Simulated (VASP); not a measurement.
# SnO (P4/nmm) in VASP: single point with LDA

Aim: the single point of SnO with LDA.

Everything below comes from runs of VASP 6.6.1. Logs are shortened: lines on timing, memory, paths and dates and some standing lists are left out, and cuts for length are marked.

## Step 1: The cell of the first run

The structure is tetragonal, space group P4/nmm (No. 129). The conventional cell has a = 3.767 Å, b = 3.767 Å, c = 4.660 Å, α = 90.00°, β = 90.00°, γ = 90.00°. Within 2.9 Å of Sn (site symmetry 4mm) lie 4 O at 2.20 Å. Within 2.9 Å of O (site symmetry -4m2) lie 4 Sn at 2.20 Å and 4 O at 2.66 Å.

## Step 2: Single point, LDA

The input, INCAR:

```
SYSTEM = SnO
  ALGO = Normal
  EDIFF = 1E-6
  ENCUT = 520
  GGA = CA
  ISIF = 2
  ISMEAR = 0
  LASPH = .TRUE.
  LCHARG = .FALSE.
  LREAL = .FALSE.
  LWAVE = .FALSE.
  NBANDS = 28
  NELM = 80
  PREC = Accurate
  SIGMA = 0.1
```

The input, KPOINTS:

```
k-points
0
G
  12 12 10
  0 0 0
```

The input, POSCAR:

```
SnO
1.0
    3.7671676069      0.0000000000      0.0000000000
    0.0000000000      3.7671676069      0.0000000000
    0.0000000000      0.0000000000      4.6603833613
Sn O
2 2
Direct
    0.5000000000      0.0000000000      0.2455674163
    0.0000000000      0.5000000000      0.7544325837
    0.0000000000      0.0000000000      0.0000000000
    0.5000000000      0.5000000000      0.0000000000
```

Potentials or basis: VASP PAW LDA potentials, release 64 (Sn_d, O).

Started as:

```
$ cat potpaw_LDA.64/Sn_d/POTCAR potpaw_LDA.64/O/POTCAR > POTCAR
$ mpirun -np 1 vasp_std > vasp.out
```

OUTCAR:

```text
SYSTEM = SnO
   EDIFF = 1E-6
   ENCUT = 520
   GGA = CA
   ISIF = 2
   ISMEAR = 0
   LASPH = .TRUE.
   LREAL = .FALSE.
   NELM = 80
   PREC = Accurate

 ion  position               nearest neighbor table
   1  0.500  0.000  0.246-   3 2.20   4 2.20   4 2.20   3 2.20   2 3.51   2 3.51   2 3.51   2 3.51
                             2 3.57   2 3.57   2 3.57   2 3.57
   2  0.000  0.500  0.754-   3 2.20   4 2.20   3 2.20   4 2.20   1 3.51   1 3.51   1 3.51   1 3.51
                             1 3.57   1 3.57   1 3.57   1 3.57
   3  0.000  0.000  0.000-   1 2.20   2 2.20   2 2.20   1 2.20
   4  0.500  0.500  0.000-   1 2.20   2 2.20   1 2.20   2 2.20

  LATTYP: Found a simple tetragonal cell.
 ALAT       =     3.7671676069
 C/A-ratio  =     1.2371053926

  Lattice vectors:

 A1 = (   3.7671676069,   0.0000000000,   0.0000000000)
 A2 = (   0.0000000000,   3.7671676069,   0.0000000000)
 A3 = (   0.0000000000,   0.0000000000,   4.6603833613)

Analysis of symmetry for initial positions (statically):
=====================================================================
 Subroutine PRICEL returns:
 Original cell was already a primitive cell.

 Routine SETGRP: Setting up the symmetry group for a
 simple tetragonal supercell.

 Subroutine GETGRP returns: Found 16 space group operations
 (whereof  8 operations were pure point group operations)
 out of a pool of 16 trial point group operations.

The static configuration has the point symmetry D_2d.
 The point group associated with its full space group is D_4h.

Analysis of symmetry for dynamics (positions and initial velocities):
=====================================================================
 Subroutine PRICEL returns:
 Original cell was already a primitive cell.

 Routine SETGRP: Setting up the symmetry group for a
 simple tetragonal supercell.

 Subroutine GETGRP returns: Found 16 space group operations
 (whereof  8 operations were pure point group operations)
 out of a pool of 16 trial point group operations.

The dynamic configuration has the point symmetry D_2d.
 The point group associated with its full space group is D_4h.

 Subroutine INISYM returns: Found 16 space group operations
 (whereof  8 operations are pure point group operations),
 and found     1 'primitive' translations

----------------------------------------------------------------------------------------

[... 95 lines left out ...]
   NELM   =     80;   NELMIN=  2; NELMDL= -5     # of ELM steps
   EDIFF  = 0.1E-05   stopping-criterion for ELM
   LREAL  =      F    real-space projection
   EDIFFG = 0.1E-04   stopping-criterion for IOM
   NSW    =      0    number of steps for IOM
   IBRION =     -1    ionic relax: 0-MD 1-quasi-New 2-CG
   NFREE  =      0    steps in history (QN), initial steepest desc. (CG)
   ISIF   =      2    stress and relaxation
   ISYM   =      2    0-nonsym 1-usesym 2-fastsym
   POTIM  = 0.5000    time-step for ionic-motion
   TEBEG  =    0.0;   TEEND  =   0.0 temperature during run
   PSTRESS=    0.0 pullay stress
   NELECT =      40.0000    total number of electrons
   NUPDOWN=      -1.0000    fix difference up-down
   EMIN   =  10.00;   EMAX   =-10.00  energy-range for DOS
   EFERMI =   0.00;   METHOD = LEGACY
   ISMEAR =     0;   SIGMA  =   0.10  broadening in eV -4-tet -1-fermi 0-gaus
   EFERMI_NEDOS =   21; number of points for ismear=-14 and -15
   IALGO  =     38    algorithm
   IMIX   =      4    mixing-type and parameters
     AMIX     =   0.40;   BMIX     =  1.00
     AMIX_MAG =   1.60;   BMIX_MAG =  1.00
  volume/ion in A,a.u.               =      16.53       111.58
  Fermi-wavevector in a.u.,A,eV,Ry     =   1.384451  2.616233 26.078356  1.916705
  Thomas-Fermi vector in A             =   2.508954
   LORBIT       =      0    0 simple, 1 ext, 2 COOP (PROOUT), +10 PAW based schemes
   GGA     = CA    functional components
   LHFCALC =     F    Hartree Fock is set to
   AEXX    =    0.0000 exact exchange contribution
   IVDW    =     0    specifies the selected vdW correction
   LEPSILON=     F    determine dielectric tensor
   LRPA    =     F    only Hartree local field effects (RPA)
 non-spin polarized calculation
 Gauss-broadening in eV      SIGMA  =   0.10
  energy-cutoff  :      520.00
  volume of cell :       66.14
 maximum number of plane-waves:      1806
   NGX = 15   NGY = 15   NGZ = 17

 number of electron      40.0000013 magnetization

 Free energy of the ion-electron system (eV)
  ---------------------------------------------------
  ext. energy  EPLUGINS =         0.00000000
  ---------------------------------------------------
  free energy    TOTEN  =       -25.73143832 eV

  energy without entropy =      -25.73034129  energy(sigma->0) =      -25.73088980

 E-fermi :   7.6385     XC(G=0): -10.9837

 val. band max:        7.6153140866   @ k =   0.0833   0.0833   0.0000
 cond. band min:       7.7231795904   @ k =   0.4167   0.4167   0.0000
 fundamental gap:      0.1078655038
 Fermi energy:         7.6384613347

 k-point     1 :       0.0000    0.0000    0.0000
  band No.  band energies     occupation
      1     -14.4322      2.00000
      2     -13.9613      2.00000
      3     -13.9613      2.00000
      4     -13.9433      2.00000
      5     -13.8980      2.00000
      6     -13.8927      2.00000
[... 733 lines left out ...]
     27      15.1401      0.00000
     28      15.7145      0.00000

 [... further k-points ...]

------------------------ aborting loop because EDIFF is reached ----------------------------------------

  FORCE on cell =-STRESS in cart. coord.  units (eV):
  Direction    XX          YY          ZZ          XY          YZ          ZX
  --------------------------------------------------------------------------------------
  -------------------------------------------------------------------------------------
  Total        0.1459660      0.1459660      0.1401596      0.0000000     -0.0000000      0.0000000
  in kB        3.5359883      3.5359883      3.3953298      0.0000000     -0.0000000      0.0000000
  external PRESSURE =       3.4891021 kB  Pullay stress =       0.0000000 kB

 VOLUME and BASIS-vectors are now :
 -----------------------------------------------------------------------------
  energy-cutoff  :      520.00
  volume of cell :       66.14
      direct lattice vectors                 reciprocal lattice vectors
     3.767167607  0.000000000  0.000000000     0.265451422  0.000000000  0.000000000
     0.000000000  3.767167607  0.000000000     0.000000000  0.265451422  0.000000000
     0.000000000  0.000000000  4.660383361     0.000000000  0.000000000  0.214574622

 POSITION                                       TOTAL-FORCE (eV/Angst)
 -----------------------------------------------------------------------------------
      1.88358      0.00000      1.14444         0.000000      0.000000      0.116300
      0.00000      1.88358      3.51595         0.000000      0.000000     -0.116300
      0.00000      0.00000      0.00000         0.000000      0.000000     -0.000000
      1.88358      1.88358      0.00000         0.000000     -0.000000     -0.000000
 -----------------------------------------------------------------------------------
    total drift:                                0.000000      0.000000      0.000000

  FREE ENERGIE OF THE ION-ELECTRON SYSTEM (eV)
  ---------------------------------------------------
  free  energy   TOTEN  =       -25.7314383196 eV

  energy  without entropy=      -25.7303412881  energy(sigma->0) =      -25.73088980
```

OSZICAR:

```text
N       E                     dE             d eps       ncg     rms          rms(c)
DAV:   1     0.417590763988E+03    0.41759E+03   -0.19944E+04  9776   0.223E+03
DAV:   2     0.335775579778E+02   -0.38401E+03   -0.36873E+03  9752   0.550E+02
DAV:   3    -0.264010220601E+02   -0.59979E+02   -0.58845E+02 10740   0.181E+02
DAV:   4    -0.292009588753E+02   -0.27999E+01   -0.27869E+01 10960   0.417E+01
DAV:   5    -0.292666825746E+02   -0.65724E-01   -0.65714E-01 10352   0.694E+00    0.114E+01
DAV:   6    -0.258305025388E+02    0.34362E+01   -0.15284E+01 15252   0.448E+01    0.501E+00
DAV:   7    -0.257841811171E+02    0.46321E-01   -0.18904E+00 11208   0.854E+00    0.242E+00
DAV:   8    -0.257444139402E+02    0.39767E-01   -0.30814E-01 12144   0.368E+00    0.770E-01
DAV:   9    -0.257310806112E+02    0.13333E-01   -0.42260E-02 14944   0.228E+00    0.206E-01
DAV:  10    -0.257317103051E+02   -0.62969E-03   -0.58442E-03 13632   0.699E-01    0.120E-01
DAV:  11    -0.257314234285E+02    0.28688E-03   -0.11496E-03 14532   0.339E-01    0.187E-02
DAV:  12    -0.257314421635E+02   -0.18735E-04   -0.20661E-04  9764   0.806E-02    0.228E-02
DAV:  13    -0.257314384443E+02    0.37192E-05   -0.13317E-05 12480   0.319E-02    0.493E-03
DAV:  14    -0.257314383196E+02    0.12466E-06   -0.11104E-06  5140   0.718E-03
   1 F= -.25731438E+02 E0= -.25730890E+02  d E =-.109703E-02
```

stdout:

```text
POSCAR found type information on POSCAR SnO
 POSCAR found :  2 types and       4 ions
 scaLAPACK will be used
 LDA part: xc-table for (Slater(with rela. corr.)+CA(PZ))
 , standard interpolation
 POSCAR, INCAR and KPOINTS ok, starting setup
 FFT: planning ... GRIDC
 FFT: planning ... GRID_SOFT
 FFT: planning ... GRID
 WAVECAR not read
 entering main loop
```

Wall time 2.1 min (1 thread of Intel Xeon 8481C, shared host); peak memory 0.34 GiB.

Results:

```
Free energy            : -25.7314 eV
Pressure               : 0.3 GPa
Largest force          : 0.116 eV/Å
Band gap on the k mesh : zero (bands 20 and 21 overlap by 0.21 eV)
```

Forces in eV/Å, atoms in the order of the input:
```
Sn   0.000  0.000  0.116
Sn   0.000  0.000 -0.116
O    0.000  0.000  0.000
O    0.000  0.000  0.000
```

Caveat: semilocal functionals underestimate gaps, and a narrow one can read as zero; spin-orbit coupling is left out, which moves the levels of the heavy elements.

The gap in the log of VASP goes by the Fermi energy; the results here count the filled bands.